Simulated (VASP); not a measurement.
# SbPd3 (P1) in VASP: notebook, part 2 of 3

VASP 6.6.1. The steps go on from the part before.

### 3 Single point, LDA

INCAR

```
  ALGO = Normal
  EDIFF = 1E-6
  ENCUT = 520
  ISIF = 2
  ISMEAR = -1
  LASPH = T
  LCHARG = F
  LREAL = F
  LWAVE = F
  NBANDS = 26
  NELM = 100
  PREC = Accurate
  SIGMA = 0.1
```

KPOINTS

```
k-points
0
Gamma
  4 4 4
```

POSCAR

```
SbPd3
1.0
   -0.0252000000      3.0739100000      3.3442500000
    3.1556400000     -0.0028600000      3.3219100000
    3.1509600000      3.0468900000      0.0018200000
Sb Pd
1 3
Direct
    0.4995600000      0.4978600000      0.5025400000
    0.7447310259      0.7531725607      0.7422266897
    0.2459100000      0.2551300000      0.2491000000
    0.9976200000      0.0051100000      0.9980000000
```

Potentials or basis: VASP PAW LDA potentials, release 64 (Sb, Pd).

Command:

```bash
$ cat potpaw_LDA.64/Sb/POTCAR potpaw_LDA.64/Pd/POTCAR > POTCAR
$ mpirun -np 1 vasp_std > vasp.out
```

OUTCAR:

```text
EDIFF = 1E-6
   ENCUT = 520
   ISIF = 2
   ISMEAR = -1
   LASPH = T
   LREAL = F
   NELM = 100
   PREC = Accurate

 ion  position               nearest neighbor table
   1  0.500  0.498  0.503-   2 2.72   2 2.74   3 2.74   3 2.75   3 2.77   3 2.78   2 2.79   2 2.80
                             4 3.04   4 3.08   4 3.16   4 3.17   4 3.31   4 3.35
   2  0.745  0.753  0.742-   1 2.72   4 2.73   1 2.74   4 2.75   4 2.77   1 2.79   4 2.79   1 2.80
                             3 3.04   3 3.09   3 3.14   3 3.19   3 3.32   3 3.34
   3  0.246  0.255  0.249-   1 2.74   4 2.75   4 2.75   1 2.75   4 2.76   1 2.77   1 2.78   4 2.79
                             2 3.04   2 3.09   2 3.14   2 3.19   2 3.32   2 3.34
   4  0.998  0.005  0.998-   2 2.73   3 2.75   2 2.75   3 2.75   3 2.76   2 2.77   3 2.79   2 2.79
                             1 3.04   1 3.08   1 3.16   1 3.17   1 3.31   1 3.35

  LATTYP: Found a triclinic cell.
 ALAT       =     4.4254667340
 B/A-ratio  =     1.4307877864
 C/A-ratio  =     1.0186980026
 COS(alpha) =     0.0018437569
 COS(beta)  =     0.4673508814
 COS(gamma) =     0.7220434870

  Lattice vectors:

 A1 = (   3.1808400000,  -3.0767700000,  -0.0223400000)
 A2 = (   6.3318000000,  -0.0298800000,  -0.0205200000)
 A3 = (   0.0046800000,  -3.0497500000,   3.3200900000)

Analysis of symmetry for initial positions (statically):
=====================================================================
 Subroutine PRICEL returns:
 Original cell was already a primitive cell.

 Routine SETGRP: Setting up the symmetry group for a
 triclinic supercell.

 Subroutine GETGRP returns: Found  1 space group operations
 (whereof  1 operations were pure point group operations)
 out of a pool of  2 trial point group operations.

The static configuration has the point symmetry C_1 .

Analysis of symmetry for dynamics (positions and initial velocities):
=====================================================================
 Subroutine PRICEL returns:
 Original cell was already a primitive cell.

 Routine SETGRP: Setting up the symmetry group for a
 triclinic supercell.

 Subroutine GETGRP returns: Found  1 space group operations
 (whereof  1 operations were pure point group operations)
 out of a pool of  2 trial point group operations.

The dynamic configuration has the point symmetry C_1 .

 Subroutine INISYM returns: Found  1 space group operations
 (whereof  1 operations are pure point group operations),
 and found     1 'primitive' translations

----------------------------------------------------------------------------------------

                                     Primitive cell

  volume of cell :      64.5974

  direct lattice vectors                    reciprocal lattice vectors
    -0.025200000  3.073910000  3.344250000    -0.156685910  0.161948704  0.148982814
     3.155640000 -0.002860000  3.321910000     0.157652943 -0.163128033  0.151129176
     3.150960000  3.046890000  0.001820000     0.158223393  0.164665516 -0.150162143

  length of vectors
     4.542418496  4.581829115  4.383159922     0.270136513  0.272589863  0.273309428

  position of ions in fractional coordinates (direct lattice)
     0.499560000  0.497860000  0.502540000
     0.744731026  0.753172561  0.742226690
     0.245910000  0.255130000  0.249100000
     0.997620000  0.005110000  0.998000000

  ion indices of the primitive-cell ions
   primitive index   ion index
                 1           1
                 2           2
[... 32 lines left out ...]
  0.250000  0.000000  0.000000      2.000000
  0.500000  0.000000  0.000000      1.000000
  0.000000  0.250000 -0.000000      2.000000
  0.250000  0.250000 -0.000000      2.000000
  0.500000  0.250000  0.000000      2.000000
[... 16 lines left out ...]
 -0.000000 -0.250000  0.250000      2.000000
  0.250000 -0.250000  0.250000      2.000000
 [... further k-points ...]
   k-points           NKPTS =     36   k-points in BZ     NKDIM =     36   number of bands    NBANDS=     26
   number of dos      NEDOS =    301   number of ions     NIONS =      4
   total plane-waves  NPLWV =  46656
   dimension x,y,z NGX =    36 NGY =   36 NGZ =   36
   dimension x,y,z NGXF=    72 NGYF=   72 NGZF=   72
   ions per type =               1   3
   NGX,Y,Z   is equivalent  to a cutoff of  13.18, 13.06, 13.65 a.u.
   NGXF,Y,Z  is equivalent  to a cutoff of  26.35, 26.12, 27.31 a.u.
 SYSTEM =  unknown system
   PREC   = accura    normal or accurate (medium, high low for compatibility)
   ISTART =      0    job   : 0-new  1-cont  2-samecut
   ICHARG =      2    charge: 1-file 2-atom 10-const
   ISPIN  =      1    spin polarized calculation?
   LNONCOLLINEAR =      F non collinear calculations
   LSORBIT =      F    spin-orbit coupling
   LASPH  =      T    aspherical Exc in radial PAW
   ENCUT  =  520.0 eV  38.22 Ry    6.18 a.u.   8.45  8.52  8.15*2*pi/ulx,y,z
   NELM   =    100;   NELMIN=  2; NELMDL= -5     # of ELM steps
   EDIFF  = 0.1E-05   stopping-criterion for ELM
   LREAL  =      F    real-space projection
   EDIFFG = 0.1E-04   stopping-criterion for IOM
   NSW    =      0    number of steps for IOM
   IBRION =     -1    ionic relax: 0-MD 1-quasi-New 2-CG
   NFREE  =      0    steps in history (QN), initial steepest desc. (CG)
   ISIF   =      2    stress and relaxation
   ISYM   =      2    0-nonsym 1-usesym 2-fastsym
   POTIM  = 0.5000    time-step for ionic-motion
   TEBEG  =    0.0;   TEEND  =   0.0 temperature during run
   PSTRESS=    0.0 pullay stress
   NELECT =      35.0000    total number of electrons
   NUPDOWN=      -1.0000    fix difference up-down
   EMIN   =  10.00;   EMAX   =-10.00  energy-range for DOS
   EFERMI =   0.00;   METHOD = LEGACY
   ISMEAR =    -1;   SIGMA  =   0.10  broadening in eV -4-tet -1-fermi 0-gaus
   EFERMI_NEDOS =   21; number of points for ismear=-14 and -15
   IALGO  =     38    algorithm
   IMIX   =      4    mixing-type and parameters
     AMIX     =   0.40;   BMIX     =  1.00
     AMIX_MAG =   1.60;   BMIX_MAG =  1.00
  volume/ion in A,a.u.               =      16.15       108.98
  Fermi-wavevector in a.u.,A,eV,Ry     =   1.334625  2.522075 24.235017  1.781223
  Thomas-Fermi vector in A             =   2.463392
   LORBIT       =      0    0 simple, 1 ext, 2 COOP (PROOUT), +10 PAW based schemes
   GGA     = CA    functional components
   LHFCALC =     F    Hartree Fock is set to
   AEXX    =    0.0000 exact exchange contribution
   IVDW    =     0    specifies the selected vdW correction
   LEPSILON=     F    determine dielectric tensor
   LRPA    =     F    only Hartree local field effects (RPA)
 non-spin polarized calculation
  energy-cutoff  :      520.00
  volume of cell :       64.60
 maximum number of plane-waves:      1763
 NGX is ok and might be reduce to    36
   NGX = 17   NGY = 17   NGZ = 17

 number of electron      35.0000002 magnetization

 Free energy of the ion-electron system (eV)
  ---------------------------------------------------
  ext. energy  EPLUGINS =         0.00000000
  ---------------------------------------------------
  free energy    TOTEN  =       -25.79906045 eV

  energy without entropy =      -25.71847010  energy(sigma->0) =      -25.75876528

 E-fermi :  10.8169     XC(G=0): -12.9037

 val. band max:       10.7899833795   @ k =   0.2500   0.0000   0.2500
 cond. band min:      10.8319550252   @ k =  -0.2500   0.2500  -0.0000
 fundamental gap:      0.0419716456
 Fermi energy:        10.8168722418

 k-point     1 :       0.0000    0.0000    0.0000
  band No.  band energies     occupation
      1      -0.9655      2.00000
      2       5.4170      2.00000
      3       5.4803      2.00000
      4       5.5151      2.00000
      5       5.8901      2.00000
      6       5.9757      2.00000
[... 685 lines left out ...]
     25      20.9375      0.00000
     26      21.4158      0.00000

 [... further k-points ...]

------------------------ aborting loop because EDIFF is reached ----------------------------------------

  FORCE on cell =-STRESS in cart. coord.  units (eV):
  Direction    XX          YY          ZZ          XY          YZ          ZX
  --------------------------------------------------------------------------------------
  -------------------------------------------------------------------------------------
  Total       -1.9481162     -2.2934917     -2.3633546      0.2015933     -0.2199979      0.1269666
  in kB      -48.3181744    -56.8843559    -58.6171305      5.0000198     -5.4565008      3.1490895
  external PRESSURE =     -54.6065536 kB  Pullay stress =       0.0000000 kB

 VOLUME and BASIS-vectors are now :
 -----------------------------------------------------------------------------
  energy-cutoff  :      520.00
  volume of cell :       64.60
      direct lattice vectors                 reciprocal lattice vectors
    -0.025200000  3.073910000  3.344250000    -0.156685910  0.161948704  0.148982814
     3.155640000 -0.002860000  3.321910000     0.157652943 -0.163128033  0.151129176
     3.150960000  3.046890000  0.001820000     0.158223393  0.164665516 -0.150162143

 POSITION                                       TOTAL-FORCE (eV/Angst)
 -----------------------------------------------------------------------------------
      3.14196      3.06536      3.32541        -0.016744     -0.146132      0.027787
      4.69670      4.54857      4.99389         0.132242      0.180562      0.027891
      1.58381      1.51416      1.67036        -0.045785      0.036264      0.011589
      3.13564      6.10738      3.35508        -0.069713     -0.070694     -0.067267
 -----------------------------------------------------------------------------------
    total drift:                                0.000114     -0.000203      0.000020

  FREE ENERGIE OF THE ION-ELECTRON SYSTEM (eV)
  ---------------------------------------------------
  free  energy   TOTEN  =       -25.7990604548 eV

  energy  without entropy=      -25.7184700995  energy(sigma->0) =      -25.75876528
```

Run time: 98 s. Hardware: 1 thread of AMD EPYC 7R43 (Zen 3), shared host; peak memory 0.16 GiB.

What came out:

* Free energy: -25.7991 eV
* Pressure: -5.5 GPa
* Largest force: 0.226 eV/Å
* Band gap on the k mesh: zero (an odd number of electrons rules out a gap without spin polarisation)

Forces in eV/Å, atoms in the order of the input:
```
Sb  -0.017 -0.146  0.028
Pd   0.132  0.181  0.028
Pd  -0.046  0.036  0.012
Pd  -0.070 -0.071 -0.067
```

Stress tensor (GPa, compression positive):
```
-4.83  0.50  0.31
 0.50 -5.69 -0.55
 0.31 -0.55 -5.86
```

Caveat: the k points lie up to 0.43 Å⁻¹ apart, too coarse for converged energies and pressures of a metal; spin-orbit coupling is left out, which moves the levels of the heavy elements.

(Part 2 of 3 ends here.)
